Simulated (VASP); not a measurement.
# LaPPd3 (I-43m) in VASP: relaxation of cell and atoms with LDA

Aim: the relaxation of cell and atoms of LaPPd3 with LDA.

Program: VASP 6.6.1. These are calculated values, not measurements. Logs are shortened: lines on timing, memory, paths and dates and some standing lists are left out, and cuts for length are marked.

## 1. The cell of the first run

It takes space group I-43m (No. 217, cubic). The conventional cell has a = 9.114 Å, b = 9.114 Å, c = 9.114 Å, α = 90.00°, β = 90.00°, γ = 90.00°. La (site symmetry -43m) has 4 P at 3.00 Å and 12 Pd at 3.51 Å within 3.9 Å. Within 3.9 Å of La (site symmetry -42m) lie 12 Pd at 2.99 to 3.26 Å and 4 P at 3.74 Å. Within 3.3 Å of Pd (site symmetry m) lie 2 P at 2.39 to 2.45 Å and 6 Pd at 2.87 to 3.05 Å and 3 La at 2.99 to 3.26 Å. P (site symmetry 3m) has 6 Pd at 2.39 to 2.45 Å and 1 La at 3.00 Å within 3.2 Å.

## 2. Relaxation of cell and atoms, LDA

Input file INCAR:

```
SYSTEM = LaPPd3
  ALGO = Normal
  EDIFF = 1E-7
  EDIFFG = -0.005
  ENCUT = 600
  IBRION = 2
  ISIF = 3
  ISMEAR = 0
  LASPH = .True.
  LCHARG = .False.
  LREAL = Auto
  LUSENCCL = .False.
  LWAVE = .False.
  NELM = 100
  NSW = 70
  PREC = Accurate
  SIGMA = 0.1
```

Input file KPOINTS:

```
k-points
0
Gamma
  6 6 6
  0 0 0
```

Input file POSCAR:

```
LaPPd3
1.0
   -4.5570641056      4.5570641056      4.5570641056
    4.5570641056     -4.5570641056      4.5570641056
    4.5570641056      4.5570641056     -4.5570641056
La Pd P
4 12 4
Direct
    0.0000000000      0.0000000000      0.0000000000
    0.0000000000      0.5000000000      0.5000000000
    0.5000000000      0.0000000000      0.5000000000
    0.5000000000      0.5000000000      0.0000000000
    0.3170415832      0.3170415832      0.5400895387
    0.6829584168      0.2230479555      0.0000000000
    0.7769520445      0.7769520445      0.4599104613
    0.2230479555      0.6829584168      0.0000000000
    0.5400895387      0.3170415832      0.3170415832
    1.0000000000      0.6829584168      0.2230479555
    0.4599104613      0.7769520445      0.7769520445
    0.0000000000      0.2230479555      0.6829584168
    0.3170415832      0.5400895387      0.3170415832
    0.2230479555      0.0000000000      0.6829584168
    0.7769520445      0.4599104613      0.7769520445
    0.6829584168      1.0000000000      0.2230479555
    0.6202257010      0.6202257010      0.6202257010
    0.3797742990      0.0000000000      0.0000000000
    0.0000000000      0.0000000000      0.3797742990
    0.0000000000      0.3797742990      0.0000000000
```

Potentials or basis: VASP PAW LDA potentials, release 64 (La, Pd, P).

Started as:

```console
$ cat potpaw_LDA.64/La/POTCAR potpaw_LDA.64/Pd/POTCAR potpaw_LDA.64/P/POTCAR > POTCAR
$ mpirun -np 1 vasp_std > vasp.out
```

OUTCAR:

```text
SYSTEM = LaPPd3
   EDIFF = 1E-7
   EDIFFG = -0.005
   ENCUT = 600
   IBRION = 2
   ISIF = 3
   ISMEAR = 0
   LASPH = .True.
   LREAL = Auto
   NELM = 100
   NSW = 70
   PREC = Accurate

 ion  position               nearest neighbor table
   1  0.000  0.000  0.000-  17 3.00  18 3.00  19 3.00  20 3.00   8 3.51  10 3.51  12 3.51  14 3.51
                            16 3.51   9 3.51  13 3.51   5 3.51   6 3.51   7 3.51  15 3.51  11 3.51
   2  0.000  0.500  0.500-   9 2.99  10 2.99  11 2.99  12 2.99   7 3.26   8 3.26   5 3.26  13 3.26
                            14 3.26  15 3.26   6 3.26  16 3.26
   3  0.500  0.000  0.500-  13 2.99  14 2.99  15 2.99  16 2.99  11 3.26  12 3.26   5 3.26   6 3.26
                             7 3.26   9 3.26   8 3.26  10 3.26
   4  0.500  0.500  0.000-   5 2.99   6 2.99   7 2.99   8 2.99   9 3.26  10 3.26  11 3.26  13 3.26
                            15 3.26  16 3.26  14 3.26  12 3.26
   5  0.317  0.317  0.540-  19 2.39  17 2.45   9 2.87  13 2.87   4 2.99  14 3.05  15 3.05  12 3.05
                            11 3.05   3 3.26   2 3.26   1 3.51
   6  0.683  0.223  0.000-  20 2.39  18 2.45  11 2.87  16 2.87   4 2.99  10 3.05  14 3.05  15 3.05
                             9 3.05   2 3.26   3 3.26   1 3.51
   7  0.777  0.777  0.460-  17 2.39  19 2.45  12 2.87  14 2.87   4 2.99  10 3.05  16 3.05   9 3.05
                            13 3.05   3 3.26   2 3.26   1 3.51
   8  0.223  0.683  0.000-  18 2.39  20 2.45  10 2.87  15 2.87   4 2.99  16 3.05  12 3.05  11 3.05
                            13 3.05   3 3.26   2 3.26   1 3.51
   9  0.540  0.317  0.317-  18 2.39  17 2.45   5 2.87  13 2.87   2 2.99  16 3.05   7 3.05  15 3.05
                             6 3.05   3 3.26   4 3.26   1 3.51
  10  0.000  0.683  0.223-  19 2.39  20 2.45   8 2.87  15 2.87   2 2.99  14 3.05   7 3.05   6 3.05
                            13 3.05   3 3.26   4 3.26   1 3.51
  11  0.460  0.777  0.777-  17 2.39  18 2.45   6 2.87  16 2.87   2 2.99  14 3.05   5 3.05   8 3.05
                            13 3.05   3 3.26   4 3.26   1 3.51
  12  0.000  0.223  0.683-  20 2.39  19 2.45   7 2.87  14 2.87   2 2.99  15 3.05  16 3.05   8 3.05
                             5 3.05   4 3.26   3 3.26   1 3.51
  13  0.317  0.540  0.317-  20 2.39  17 2.45   5 2.87   9 2.87   3 2.99  11 3.05   7 3.05  10 3.05
                             8 3.05   2 3.26   4 3.26   1 3.51
  14  0.223  0.000  0.683-  18 2.39  19 2.45   7 2.87  12 2.87   3 2.99  11 3.05   6 3.05   5 3.05
                            10 3.05   4 3.26   2 3.26   1 3.51
  15  0.777  0.460  0.777-  17 2.39  20 2.45   8 2.87  10 2.87   3 2.99   6 3.05  12 3.05   5 3.05
                             9 3.05   2 3.26   4 3.26   1 3.51
  16  0.683  0.000  0.223-  19 2.39  18 2.45   6 2.87  11 2.87   3 2.99   7 3.05  12 3.05   8 3.05
                             9 3.05   2 3.26   4 3.26   1 3.51
  17  0.620  0.620  0.620-   7 2.39  11 2.39  15 2.39   5 2.45  13 2.45   9 2.45   1 3.00
  18  0.380  0.000  0.000-   8 2.39   9 2.39  14 2.39  11 2.45   6 2.45  16 2.45   1 3.00
  19  0.000  0.000  0.380-   5 2.39  10 2.39  16 2.39  12 2.45  14 2.45   7 2.45   1 3.00
  20  0.000  0.380  0.000-   6 2.39  12 2.39  13 2.39   8 2.45  10 2.45  15 2.45   1 3.00

  LATTYP: Found a body centered cubic cell.
 ALAT       =     9.1141282112

  Lattice vectors:

 A1 = (  -4.5570641056,   4.5570641056,   4.5570641056)
 A2 = (   4.5570641056,  -4.5570641056,   4.5570641056)
 A3 = (   4.5570641056,   4.5570641056,  -4.5570641056)

Analysis of symmetry for initial positions (statically):
=====================================================================
 Subroutine PRICEL returns:
 Original cell was already a primitive cell.

 Routine SETGRP: Setting up the symmetry group for a
 body centered cubic supercell.

 Subroutine GETGRP returns: Found 24 space group operations
 (whereof 24 operations were pure point group operations)
 out of a pool of 48 trial point group operations.

The static configuration has the point symmetry T_d .

Analysis of symmetry for dynamics (positions and initial velocities):
=====================================================================
 Subroutine PRICEL returns:
 Original cell was already a primitive cell.

 Routine SETGRP: Setting up the symmetry group for a
 body centered cubic supercell.

 Subroutine GETGRP returns: Found 24 space group operations
 (whereof 24 operations were pure point group operations)
 out of a pool of 48 trial point group operations.

The dynamic configuration has the point symmetry T_d .

 Subroutine INISYM returns: Found 24 space group operations
 (whereof 24 operations are pure point group operations),
[... 132 lines left out ...]
   TEBEG  =    0.0;   TEEND  =   0.0 temperature during run
   PSTRESS=    0.0 pullay stress
   NELECT =     184.0000    total number of electrons
   NUPDOWN=      -1.0000    fix difference up-down
   EMIN   =  10.00;   EMAX   =-10.00  energy-range for DOS
   EFERMI =   0.00;   METHOD = LEGACY
   ISMEAR =     0;   SIGMA  =   0.10  broadening in eV -4-tet -1-fermi 0-gaus
   EFERMI_NEDOS =   21; number of points for ismear=-14 and -15
   IALGO  =     38    algorithm
   IMIX   =      4    mixing-type and parameters
     AMIX     =   0.40;   BMIX     =  1.00
     AMIX_MAG =   1.60;   BMIX_MAG =  1.00
  volume/ion in A,a.u.               =      18.93       127.73
  Fermi-wavevector in a.u.,A,eV,Ry     =   1.287189  2.432434 22.542886  1.656855
  Thomas-Fermi vector in A             =   2.419218
   LORBIT       =      0    0 simple, 1 ext, 2 COOP (PROOUT), +10 PAW based schemes
   GGA     = CA    functional components
   LHFCALC =     F    Hartree Fock is set to
   AEXX    =    0.0000 exact exchange contribution
   IVDW    =     0    specifies the selected vdW correction
   LEPSILON=     F    determine dielectric tensor
   LRPA    =     F    only Hartree local field effects (RPA)
 conjugate gradient relaxation of ions
 non-spin polarized calculation
 Gauss-broadening in eV      SIGMA  =   0.10
  energy-cutoff  :      600.00
  volume of cell :      378.54
 maximum number of plane-waves:     12718
   NGX = 31   NGY = 31   NGZ = 31

--------------------------------------- Ionic step        1  -------------------------------------------

 number of electron     183.9999993 magnetization

 Free energy of the ion-electron system (eV)
  ---------------------------------------------------
  ext. energy  EPLUGINS =         0.00000000
  ---------------------------------------------------
  free energy    TOTEN  =      -142.80533569 eV

  energy without entropy =     -142.78962633  energy(sigma->0) =     -142.79748101

------------------------ aborting loop because EDIFF is reached ----------------------------------------

  FORCE on cell =-STRESS in cart. coord.  units (eV):
  Direction    XX          YY          ZZ          XY          YZ          ZX
  --------------------------------------------------------------------------------------
  -------------------------------------------------------------------------------------
  Total      -20.7341961    -20.7341961    -20.7341961      0.0000000     -0.0000000      0.0000000
  in kB      -87.7571235    -87.7571235    -87.7571235      0.0000000     -0.0000000      0.0000000
  external PRESSURE =     -87.7571235 kB  Pullay stress =       0.0000000 kB
[... 41 lines left out ...]
--------------------------------------- Ionic step        2  -------------------------------------------

 number of electron     183.9999999 magnetization

 E-fermi :  11.2615     XC(G=0): -12.6178

 val. band max:       11.2485646120   @ k =   0.3333   0.0000   0.0000
 cond. band min:      11.3011875762   @ k =   0.0000   0.0000   0.0000
 fundamental gap:      0.0526229642
 Fermi energy:        11.2615462302

 k-point     1 :       0.0000    0.0000    0.0000
  band No.  band energies     occupation
      1     -20.7520      2.00000
      2     -20.7061      2.00000
      3     -20.6869      2.00000
      4     -20.6869      2.00000
      5      -4.9531      2.00000
      6      -4.9531      2.00000
[... 1701 lines left out ...]
    103      13.5485      0.00000
    104      13.5485      0.00000
 [bands above 104 left out]

------------------------ aborting loop because EDIFF is reached ----------------------------------------

  FORCE on cell =-STRESS in cart. coord.  units (eV):
  Direction    XX          YY          ZZ          XY          YZ          ZX
  --------------------------------------------------------------------------------------
  -------------------------------------------------------------------------------------
  Total       32.2891571     32.2891571     32.2891571      0.0000000      0.0000000      0.0000000
  in kB      159.4042022    159.4042022    159.4042022      0.0000000      0.0000000      0.0000000
  external PRESSURE =     159.4042022 kB  Pullay stress =       0.0000000 kB
[... 89 lines left out ...]
  FREE ENERGIE OF THE ION-ELECTRON SYSTEM (eV)
  ---------------------------------------------------
  free  energy   TOTEN  =      -143.5385062494 eV

  energy  without entropy=     -143.5226110334  energy(sigma->0) =     -143.53055864

[... ionic steps 4 to 15 ...]

--------------------------------------- Ionic step       16  -------------------------------------------

 number of electron     184.0000002 magnetization

------------------------ aborting loop because EDIFF is reached ----------------------------------------
[... 103 lines left out ...]
--------------------------------------- Ionic step       18  -------------------------------------------

 number of electron     184.0000002 magnetization

 Free energy of the ion-electron system (eV)
  ---------------------------------------------------
  ext. energy  EPLUGINS =         0.00000000
  ---------------------------------------------------
  free energy    TOTEN  =      -143.54743805 eV

  energy without entropy =     -143.53235068  energy(sigma->0) =     -143.53989436

 E-fermi :   9.9252     XC(G=0): -12.1681

 val. band max:        9.8922972791   @ k =   0.1667   0.0000   0.0000
 cond. band min:       9.9817769393   @ k =   0.0000   0.0000   0.0000
 fundamental gap:      0.0894796602
 Fermi energy:         9.9251670446

 k-point     1 :       0.0000    0.0000    0.0000
  band No.  band energies     occupation
      1     -22.2593      2.00000
      2     -22.1609      2.00000
      3     -22.1461      2.00000
      4     -22.1461      2.00000
      5      -6.2791      2.00000
      6      -6.2791      2.00000
[... 1701 lines left out ...]
    103      12.0567      0.00000
    104      12.0567      0.00000
 [bands above 104 left out]

------------------------ aborting loop because EDIFF is reached ----------------------------------------

  FORCE on cell =-STRESS in cart. coord.  units (eV):
  Direction    XX          YY          ZZ          XY          YZ          ZX
  --------------------------------------------------------------------------------------
  -------------------------------------------------------------------------------------
  Total       -0.0071404     -0.0071404     -0.0071404      0.0000000      0.0000000      0.0000000
  in kB       -0.0324126     -0.0324126     -0.0324126      0.0000000      0.0000000      0.0000000
  external PRESSURE =      -0.0324126 kB  Pullay stress =       0.0000000 kB
[... 35 lines left out ...]
  FREE ENERGIE OF THE ION-ELECTRON SYSTEM (eV)
  ---------------------------------------------------
  free  energy   TOTEN  =      -143.5474380493 eV

  energy  without entropy=     -143.5323506778  energy(sigma->0) =     -143.53989436

 reached required accuracy - stopping structural energy minimisation
```

It took 68 min on 1 × NVIDIA H100 80GB with 1 thread of AMD EPYC 7R13 (Zen 3), shared host; peak memory 1.9 GiB.

Results:

| Quantity | Value |
| --- | --- |
| Free energy | -143.5474 eV |
| Relaxed volume | 17.65 Å³/atom |
| Relaxed cell | a = 7.711 Å, b = 7.711 Å, c = 7.711 Å, α = 109.47°, β = 109.47°, γ = 109.47° |
| Space group after relaxing (to 0.1 Å) | I-43m (No. 217) |
| Energy gained by relaxing | 37.1 meV/atom |
| Ionic steps | 18 |
| Pressure after relaxing | 0.0 GPa |
| Largest force after relaxing | 0.003 eV/Å |
| Band gap on the k mesh | 0.01 eV (least direct gap 0.05 eV) |

Forces on the atoms (eV/Å):
```
La   0.000  0.000  0.000
La   0.000  0.000  0.000
La   0.000  0.000  0.000
La   0.000  0.000  0.000
Pd   0.002  0.002 -0.002
Pd   0.002 -0.002  0.002
Pd  -0.002 -0.002 -0.002
Pd  -0.002  0.002  0.002
Pd  -0.002  0.002  0.002
Pd   0.002  0.002 -0.002
Pd  -0.002 -0.002 -0.002
Pd   0.002 -0.002  0.002
Pd   0.002 -0.002  0.002
Pd  -0.002  0.002  0.002
Pd  -0.002 -0.002 -0.002
Pd   0.002  0.002 -0.002
P    0.000  0.000  0.000
P    0.000  0.000  0.000
P    0.000  0.000  0.000
P    0.000  0.000  0.000
```

The path:
| step | energy change (eV) | largest force (eV/Å) | pressure (GPa) | volume (Å³) |
| --- | --- | --- | --- | --- |
| 1 | 0.0000 | 0.2864 | -8.78 | 378.54 |
| 2 | 0.6161 | 0.9306 | 15.94 | 324.54 |
| 3 | -0.7332 | 0.1434 | -0.25 | 354.13 |
| 4 | -0.7335 | 0.1538 | -0.04 | 353.65 |
| 5 | -0.7332 | 0.1679 | 0.16 | 353.16 |
| 6 | -0.7367 | 0.0706 | -0.27 | 353.98 |
| 7 | -0.7368 | 0.0594 | -0.34 | 354.09 |
| 8 | -0.7392 | 0.0441 | -0.07 | 353.33 |
| 9 | -0.7396 | 0.0539 | 0.12 | 352.75 |
| 10 | -0.7408 | 0.0397 | 0.06 | 352.81 |
| 11 | -0.7417 | 0.0414 | -0.01 | 352.91 |
| 12 | -0.7417 | 0.0416 | -0.02 | 352.92 |
| 13 | -0.7420 | 0.0101 | 0.05 | 352.81 |
| 14 | -0.7420 | 0.0077 | 0.07 | 352.78 |
| 15 | -0.7420 | 0.0068 | -0.08 | 353.14 |
| 16 | -0.7421 | 0.0075 | -0.01 | 352.98 |
| 17 | -0.7421 | 0.0070 | -0.01 | 352.96 |
| 18 | -0.7421 | 0.0033 | 0.00 | 352.95 |

Final structure:
```yaml
crystal:
  lattice:
    - [-4.45198, 4.45198, 4.45198]
    - [4.45198, -4.45198, 4.45198]
    - [4.45198, 4.45198, -4.45198]
  atoms:
    - { symbol: La, position: [0.00000, 0.00000, 0.00000] }
    - { symbol: La, position: [0.00000, 0.50000, 0.50000] }
    - { symbol: La, position: [0.50000, 0.00000, 0.50000] }
    - { symbol: La, position: [0.50000, 0.50000, 0.00000] }
    - { symbol: Pd, position: [0.31867, 0.31867, 0.54157] }
    - { symbol: Pd, position: [0.68133, 0.22289, 0.00000] }
    - { symbol: Pd, position: [0.77711, 0.77711, 0.45843] }
    - { symbol: Pd, position: [0.22289, 0.68133, 0.00000] }
    - { symbol: Pd, position: [0.54157, 0.31867, 0.31867] }
    - { symbol: Pd, position: [0.00000, 0.68133, 0.22289] }
    - { symbol: Pd, position: [0.45843, 0.77711, 0.77711] }
    - { symbol: Pd, position: [0.00000, 0.22289, 0.68133] }
    - { symbol: Pd, position: [0.31867, 0.54157, 0.31867] }
    - { symbol: Pd, position: [0.22289, 0.00000, 0.68133] }
    - { symbol: Pd, position: [0.77711, 0.45843, 0.77711] }
    - { symbol: Pd, position: [0.68133, 0.00000, 0.22289] }
    - { symbol: P, position: [0.62268, 0.62268, 0.62268] }
    - { symbol: P, position: [0.37732, 0.00000, 0.00000] }
    - { symbol: P, position: [0.00000, 0.00000, 0.37732] }
    - { symbol: P, position: [0.00000, 0.37732, 0.00000] }
```

Caveat: spin-orbit coupling is left out, which moves the levels of the heavy elements. A k mesh can miss the band edges.

The gap in the log of VASP goes by the Fermi energy; the results here count the filled bands.